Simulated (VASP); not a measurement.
# Al15N15O (a cell with a defect) (V_Al-O_N) in VASP: further runs, part 2 of 3

VASP 6.6.1. Earlier steps stand in the parts before.

## Step 4: Single point, r2SCAN

Contents of POSCAR:

```
Al15N15O
1.0
    6.2595139128      0.0000000578      0.0000000000
   -3.1297570064      5.4208980350      0.0000000000
    0.0000000000      0.0000000000     10.0348065929
Al O N
15 1 15
Direct
    0.3344444415      0.1681316590      0.2524672306
    0.3320808792      0.1704081266      0.7488069566
    0.1678026729      0.3348183831      0.9923735252
    0.3343288609      0.6636800201      0.2579964562
    0.1712912789      0.8272506055      0.4968687280
    0.3316228867      0.6620192517      0.7453748641
    0.1688554770      0.8347776210      1.0018885059
    0.8388419710      0.1681532298      0.2579508034
    0.6755292063      0.3313254799      0.4968860985
    0.8404884626      0.1708237917      0.7453671926
    0.6678454158      0.3338653225      1.0018662519
    0.8341016073      0.6683682062      0.2516134132
    0.6630592022      0.8393721627      0.4973812570
    0.8339099037      0.6686846293      0.7470508161
    0.6667688440      0.8359323102      1.0002873683
    0.3472509139      0.1554523012      0.4334051881
    0.1708407915      0.3317652010      0.1864584204
    0.3367072586      0.1658556517      0.9421940498
    0.1698463745      0.3326848641      0.7131457450
    0.3426769392      0.6848798242      0.4377369832
    0.1677088526      0.8326277265      0.1907042778
    0.3349459560      0.6747120418      0.9410343273
    0.1695235218      0.8359357179      0.6881488363
    0.8175429156      0.1596396881      0.4377038574
    0.6698394495      0.3346684005      0.1906731054
    0.8278278130      0.1675639821      0.9410154539
    0.6668051332      0.3331036456      0.6881825660
    0.8330001226      0.6695119287      0.4399411073
    0.6702504037      0.8322169469      0.1879360724
    0.8336862731      0.6688115016      0.9390133878
    0.6688710382      0.8335128822      0.6919909247
```

Contents of INCAR.step1:

```
PREC = Accurate
ENCUT = 520
ISMEAR = -1
SIGMA = 0.01
LREAL = Auto
LASPH = True
NELM = 80
NBANDS = 84
NELECT = 128.0
GGA = PE
ALGO = Normal
EDIFF = 1E-4
LWAVE = True
LCHARG = False
```

Contents of INCAR.step2:

```
PREC = Accurate
ENCUT = 520
EDIFF = 1E-6
ISMEAR = -1
SIGMA = 0.01
LREAL = Auto
LASPH = True
NELM = 80
ALGO = Normal
ISIF = 2
LWAVE = False
LCHARG = False
METAGGA = R2SCAN
LMIXTAU = True
NBANDS = 84
NELECT = 128.0
ISTART = 1
```

Contents of KPOINTS:

```
Automatic mesh
0
Gamma
  1 1 1
  0.25 0.25 0.25
```

Potentials or basis: VASP PAW PBE potentials, release 64 (Al, O, N).

Command:

```sh
> cat potpaw_PBE.64/Al/POTCAR potpaw_PBE.64/O/POTCAR potpaw_PBE.64/N/POTCAR > POTCAR
> cp INCAR.step1 INCAR
> mpirun -np 1 vasp_std > vasp.out
> cp INCAR.step2 INCAR
> mpirun -np 1 vasp_std > vasp.out
```

OUTCAR:

```text
PREC = Accurate
   ENCUT = 520
   EDIFF = 1E-6
   ISMEAR = -1
   LREAL = Auto
   LASPH = True
   NELM = 80
   ISIF = 2
   METAGGA = R2SCAN
   NELECT = 128.0
   ISTART = 1

 ion  position               nearest neighbor table
   1  0.334  0.168  0.252-  16 1.82  17 1.89  25 1.92  21 1.92   5 3.07   9 3.07   7 3.10  11 3.10
                             4 3.10   8 3.10  12 3.13  12 3.13   8 3.16   4 3.16   3 3.17
[... 756 lines left out ...]
  Total        7.0525860      5.0823321     13.0203772     -1.7512672      0.0872070     -0.1669127
  in kB       33.1847169     23.9140296     61.2651204     -8.2402834      0.4103374     -0.7853787
  external PRESSURE =      39.4546223 kB  Pullay stress =       0.0000000 kB

 VOLUME and BASIS-vectors are now :
 -----------------------------------------------------------------------------
  energy-cutoff  :      520.00
  volume of cell :      340.50
      direct lattice vectors                 reciprocal lattice vectors
     6.259513913  0.000000058  0.000000000     0.159756813  0.092235641  0.000000000
    -3.129757006  5.420898035  0.000000000    -0.000000002  0.184471279  0.000000000
     0.000000000  0.000000000 10.034806593     0.000000000  0.000000000  0.099653141

 POSITION                                       TOTAL-FORCE (eV/Angst)
 -----------------------------------------------------------------------------------
      1.56725      0.91142      2.53346         0.067129     -0.039329      0.083663
      1.54533      0.92377      7.51413         0.110412     -0.054058     -0.020452
      0.00246      1.81502      9.95828        -0.118861      0.062120      0.011929
      0.01558      3.59774      2.58894         0.117216     -0.050828      0.029855
     -1.51689      4.48444      4.98598        -0.076204      0.133378      0.029266
      0.00384      3.58874      7.47969         0.121559     -0.121022     -0.013652
[... 23 lines left out ...]
      3.12525      3.62556      9.42282         0.168379     -0.087114      0.020282
      1.57811      4.51839      6.94400        -0.192201      0.118230     -0.125403
 -----------------------------------------------------------------------------------
    total drift:                                0.007747      0.006318     -0.007055

  FREE ENERGIE OF THE ION-ELECTRON SYSTEM (eV)
  ---------------------------------------------------
  free  energy   TOTEN  =      -282.8562894128 eV

  energy  without entropy=     -282.8562894128  energy(sigma->0) =     -282.85628941
```

OSZICAR.step1:

```text
N       E                     dE             d eps       ncg     rms          rms(c)
DAV:   1     0.596074367178E+03    0.59607E+03   -0.60606E+04  1008   0.138E+03
DAV:   2    -0.198055152278E+03   -0.79413E+03   -0.76682E+03  1272   0.281E+02
DAV:   3    -0.254516005597E+03   -0.56461E+02   -0.56096E+02  1208   0.806E+01
DAV:   4    -0.255482339962E+03   -0.96633E+00   -0.96225E+00  1216   0.112E+01
DAV:   5    -0.255506821843E+03   -0.24482E-01   -0.24460E-01  1248   0.177E+00    0.344E+01
DAV:   6    -0.216834050847E+03    0.38673E+02   -0.16729E+02  1152   0.373E+01    0.120E+01
DAV:   7    -0.217017812526E+03   -0.18376E+00   -0.60906E+00  1224   0.835E+00    0.817E+00
DAV:   8    -0.216858408860E+03    0.15940E+00   -0.75283E-01  1208   0.317E+00    0.221E+00
DAV:   9    -0.216828836250E+03    0.29573E-01   -0.12778E-01  1248   0.167E+00    0.764E-01
DAV:  10    -0.216831808931E+03   -0.29727E-02   -0.83262E-02  1200   0.937E-01    0.487E-01
DAV:  11    -0.216832826001E+03   -0.10171E-02   -0.11276E-02  1264   0.402E-01    0.240E-01
DAV:  12    -0.216833505562E+03   -0.67956E-03   -0.37442E-03  1184   0.243E-01    0.415E-02
DAV:  13    -0.216833539172E+03   -0.33610E-04   -0.52791E-04  1024   0.849E-02
   1 F= -.21683354E+03 E0= -.21683354E+03  d E =-.870879E-11
```

It took 9.1 min on 1 thread of Intel Xeon 6975P-C (Granite Rapids), shared host; peak memory 0.52 GiB.

What came out:

```yaml
Free_energy: -282.8563 eV
Largest_force: 0.449 eV/Å
```

Forces on the atoms (eV/Å):
```
Al   0.067 -0.039  0.084
Al   0.110 -0.054 -0.020
Al  -0.119  0.062  0.012
Al   0.117 -0.051  0.030
Al  -0.076  0.133  0.029
Al   0.122 -0.121 -0.014
Al  -0.093  0.080 -0.012
Al   0.104 -0.079  0.036
Al  -0.159 -0.001  0.031
Al   0.166 -0.041 -0.013
Al  -0.110  0.025 -0.014
Al   0.072 -0.042  0.046
Al  -0.080  0.041  0.014
Al   0.144 -0.082 -0.021
Al  -0.125  0.059  0.008
O    0.372 -0.218 -0.126
N   -0.188  0.104  0.050
N    0.177 -0.101  0.059
N   -0.252  0.143  0.165
N    0.110  0.155 -0.132
N   -0.150  0.114 -0.035
N    0.203 -0.121 -0.004
N   -0.172  0.071  0.103
N   -0.078 -0.163 -0.134
N   -0.173  0.086 -0.033
N    0.205 -0.104  0.000
N   -0.161  0.105  0.099
N    0.129 -0.072 -0.089
N   -0.138  0.080 -0.014
N    0.168 -0.087  0.020
N   -0.192  0.118 -0.125
```

Caveat: the k points lie up to 1.16 Å⁻¹ apart; the cell carries a net charge on a neutralising background, which shifts energy and pressure; the cell is charged against a uniform background, so pressure and absolute levels hang on convention; the PAW data sets were made with another functional, which shifts forces and pressure a little.

## Step 5: Single point, r2SCAN

Contents of POSCAR:

```
Al15N15O
1.0
    6.2595139128      0.0000000578      0.0000000000
   -3.1297570064      5.4208980350      0.0000000000
    0.0000000000      0.0000000000     10.0348065929
Al O N
15 1 15
Direct
    0.3278132194      0.1711629266      0.2515751102
    0.3275126654      0.1712930183      0.7507968276
    0.1631916080      0.3355255473      0.9993389385
    0.3451915759      0.6812959576      0.2445993481
    0.1808956053      0.8504440846      0.5022411609
    0.3289555556      0.6571337872      0.7496087552
    0.1672972617      0.8359597410      1.0006126084
    0.8174578817      0.1537854195      0.2443457391
    0.6486094752      0.3179076578      0.5020462027
    0.8415588170      0.1696675715      0.7497291673
    0.6627950246      0.3316195931      1.0005985118
    0.8350267955      0.6641688886      0.2468237615
    0.6881918699      0.8109564484      0.5163661546
    0.8386167625      0.6600798360      0.7527788571
    0.6672585191      0.8314187830      0.9945406437
    0.3285927911      0.1704040375      0.4355658627
    0.1609801363      0.3377014221      0.1984551926
    0.3299938578      0.1687113272      0.9429895543
    0.1663786148      0.3323179332      0.6969153462
    0.4276494208      0.7983120256      0.4246783061
    0.1681208336      0.8378597814      0.1905590574
    0.3311037849      0.6704534329      0.9423433885
    0.1723637321      0.8349302460      0.6886756817
    0.6998902708      0.0706633593      0.4240645423
    0.6611002327      0.3311597255      0.1905218844
    0.8280875973      0.1675511978      0.9424210024
    0.6637845278      0.3260391571      0.6885641138
    0.8462730915      0.6526256504      0.4393219663
    0.6724041173      0.8265867785      0.1821452658
    0.8340644521      0.6646541556      0.9400924044
    0.6719892784      0.8264193534      0.6983938802
```

Contents of INCAR.step1:

```
PREC     = Accurate       # precision mode
ENCUT    = 520            # plane-wave cutoff, eV
ISMEAR   = -1             # smearing method
SIGMA    = 0.01           # smearing width, eV
LREAL    = Auto         
LASPH    = T              # aspherical terms in the spheres
NELM     = 60             # most SCF steps
NBANDS   = 84             # bands
GGA      = PE             # functional
ALGO     = Normal         # electronic algorithm
EDIFF    = 1E-4           # SCF threshold, eV
LWAVE    = T              # write WAVECAR
LCHARG   = F              # write CHGCAR
```

Contents of INCAR.step2:

```
PREC     = Accurate       # precision mode
ENCUT    = 520            # plane-wave cutoff, eV
EDIFF    = 1E-7           # SCF threshold, eV
ISMEAR   = -1             # smearing method
SIGMA    = 0.01           # smearing width, eV
LREAL    = Auto         
LASPH    = T              # aspherical terms in the spheres
NELM     = 60             # most SCF steps
ALGO     = Normal         # electronic algorithm
ISIF     = 2              # what is computed and relaxed
LWAVE    = F              # write WAVECAR
LCHARG   = T              # write CHGCAR
METAGGA  = R2SCAN         # meta-GGA
LMIXTAU  = T            
LELF     = T              # ELF
LVHAR    = T            
NBANDS   = 84             # bands
ISTART   = 1
```

KPOINTS is that of step 4.

Command:

```sh
> cat potpaw_PBE.64/Al/POTCAR potpaw_PBE.64/O/POTCAR potpaw_PBE.64/N/POTCAR > POTCAR
> cp INCAR.step1 INCAR
> mpirun -np 1 vasp_std > vasp.out
> cp INCAR.step2 INCAR
> mpirun -np 1 vasp_std > vasp.out
```

Wall time 10 min (1 thread of Intel Xeon 6975P-C (Granite Rapids), shared host); peak memory 0.53 GiB.

The run converged. Its results:

* Free energy: -295.4996 eV
* Pressure: -4.5 GPa
* Largest force: 0.491 eV/Å
* Band gap on the k mesh: 2.91 eV

Forces on the atoms (eV/Å):
```
Al   0.064 -0.039  0.056
Al   0.096 -0.059  0.028
Al  -0.103  0.058 -0.007
Al   0.116 -0.066 -0.035
Al  -0.162  0.089  0.002
Al   0.096 -0.117  0.003
Al  -0.108  0.088 -0.023
Al   0.114 -0.073 -0.039
Al  -0.157  0.088  0.012
Al   0.151 -0.028 -0.006
Al  -0.133  0.042 -0.020
Al   0.109 -0.067  0.017
Al  -0.015  0.005  0.029
Al   0.119 -0.079  0.007
Al  -0.137  0.074  0.058
O    0.412 -0.246 -0.103
N   -0.183  0.118 -0.019
N    0.177 -0.099  0.037
N   -0.240  0.129  0.229
N   -0.061 -0.154 -0.057
N   -0.171  0.078  0.016
N    0.206 -0.117 -0.026
N   -0.170  0.062  0.017
N    0.106  0.146  0.037
N   -0.148  0.099  0.013
N    0.217 -0.114 -0.029
N   -0.145  0.135  0.020
N    0.003  0.004  0.048
N   -0.170  0.083 -0.052
N    0.211 -0.115 -0.003
N   -0.096  0.077 -0.210
```

Stress tensor (GPa, compression positive):
```
-4.87 -2.73  0.94
-2.73 -8.05 -0.54
 0.94 -0.54 -0.60
```

Levels at points of the mesh, in eV from the valence-band top:
```csv
k point,band 61,band 62,band 63,band 64,band 65,band 66
"(0.25, 0.25, 0.25)",-1.21,-1.11,-0.02,2.91,5.44,5.60
```

Caveat: the k points lie up to 1.16 Å⁻¹ apart; the PAW data sets were made with another functional, which shifts forces and pressure a little.

## Step 6: Single point, PBE, collinear spin

Contents of INCAR:

```
PREC = Accurate
ENCUT = 520
EDIFF = 1E-6
ISMEAR = 0
SIGMA = 0.01
LREAL = Auto
LASPH = T
NELM = 150
ALGO = Normal
ISIF = 2
LWAVE = F
LCHARG = F
ISPIN = 2
MAGMOM = 0 0 0 0 0 0 0 0 0 0 0 0 0 0 0 0 0.01 0.01 0.18 0.26 0 0.01 0 0.25 0 0.01 0 0.01 0 0 0
LORBIT = 11
NUPDOWN = 1.0
GGA = PE
NELECT = 127.0
NBANDS = 88
```

KPOINTS is that of step 5.

Contents of POSCAR:

```
Al15N15O
1.0
    6.2595139102      0.0000000601      0.0000000000
   -3.1297570100      5.4208980298      0.0000000000
    0.0000000000      0.0000000000     10.0348065900
Al O N
15 1 15
Direct
    0.3329489044      0.1674328947      0.2522640483
    0.3287629858      0.1712145452      0.7486265158
    0.1646386221      0.3352905058      0.9978082653
    0.3360141811      0.6666932493      0.2544204824
    0.1691601722      0.8324239610      0.4994491612
    0.3300127074      0.6653614644      0.7467072544
    0.1664139120      0.8351848322      1.0012378065
    0.8330986460      0.1641516219      0.2543819947
    0.6673700406      0.3304449817      0.4994394814
    0.8347143191      0.1700032324      0.7467638751
    0.6647801999      0.3337025371      1.0012861452
    0.8333313203      0.6669881095      0.2503624953
    0.6679116415      0.8318309061      0.5033739751
    0.8324524514      0.6676022840      0.7496320982
    0.6652682571      0.8347849115      0.9990941696
    0.3435809465      0.1566612426      0.4340190909
    0.1680885356      0.3320920350      0.1908152007
    0.3314353459      0.1682107384      0.9413034946
    0.1651022040      0.3350721551      0.7041628206
    0.3536830411      0.7002324325      0.4373866097
    0.1680071529      0.8333513313      0.1908838099
    0.3313139494      0.6719635383      0.9406679992
    0.1672761432      0.8371670773      0.6887553361
    0.7987248822      0.1454107298      0.4371142566
    0.6673001041      0.3328005908      0.1908190491
    0.8279327046      0.1687319961      0.9407675449
    0.6631253365      0.3328582824      0.6887963275
    0.8338895937      0.6660061551      0.4399942314
    0.6692348870      0.8308488427      0.1873099690
    0.8318244939      0.6682199118      0.9398842040
    0.6673576731      0.8325804392      0.6936233211
```

Potentials or basis: VASP PAW PBE potentials, release 64 (Al, O, N).

Command:

```sh
> cat potpaw_PBE.64/Al/POTCAR potpaw_PBE.64/O/POTCAR potpaw_PBE.64/N/POTCAR > POTCAR
> mpirun -np 1 vasp_std > vasp.out
```

Wall time 7.6 min (1 thread of Intel Xeon 6975P-C (Granite Rapids), shared host); peak memory 0.71 GiB.

The run converged. Its results:

- Free energy: -223.5603 eV
- Largest force: 0.290 eV/Å
- Net moment: 1.00 μB per cell
- Site moments: Al +0.00, -0.00, -0.01; O +0.00; N +0.01, +0.12, +0.26, +0.00, -0.00 μB
- Valence electrons inside the program's atomic spheres: Al 0.80, 0.82, 0.81, 0.84; O 5.13; N 3.83, 3.85, 3.80, 3.84, 3.86

Forces in eV/Å, atoms in the order of the input:
```
Al   0.091 -0.050 -0.044
Al  -0.017  0.022  0.029
Al  -0.115  0.069 -0.120
Al   0.089 -0.049 -0.145
Al  -0.191  0.160  0.092
Al   0.099 -0.243  0.041
Al  -0.089  0.088 -0.035
Al   0.119 -0.057 -0.165
Al  -0.227  0.112  0.101
Al   0.264  0.036  0.040
Al  -0.128  0.029 -0.055
Al   0.107 -0.043 -0.011
Al   0.138 -0.102  0.233
Al   0.151 -0.085  0.011
Al  -0.147  0.080 -0.032
O    0.176 -0.122  0.012
N   -0.201  0.105  0.073
N    0.236 -0.112  0.092
N   -0.188  0.096  0.028
N    0.012 -0.169 -0.123
N   -0.161  0.057  0.051
N    0.189 -0.063  0.048
N   -0.151  0.060  0.011
N    0.159  0.111 -0.101
N   -0.152  0.072  0.057
N    0.156 -0.135  0.036
N   -0.145  0.087  0.005
N    0.081 -0.056 -0.036
N   -0.158  0.093  0.057
N    0.178 -0.103  0.017
N   -0.175  0.111 -0.168
```

Caveat: the k points lie up to 1.16 Å⁻¹ apart; the cell carries a net charge on a neutralising background, which shifts energy and pressure; the cell is charged against a uniform background, so pressure and absolute levels hang on convention; the total moment is fixed, so each spin has its own Fermi level.

[end of part 2 of 3]
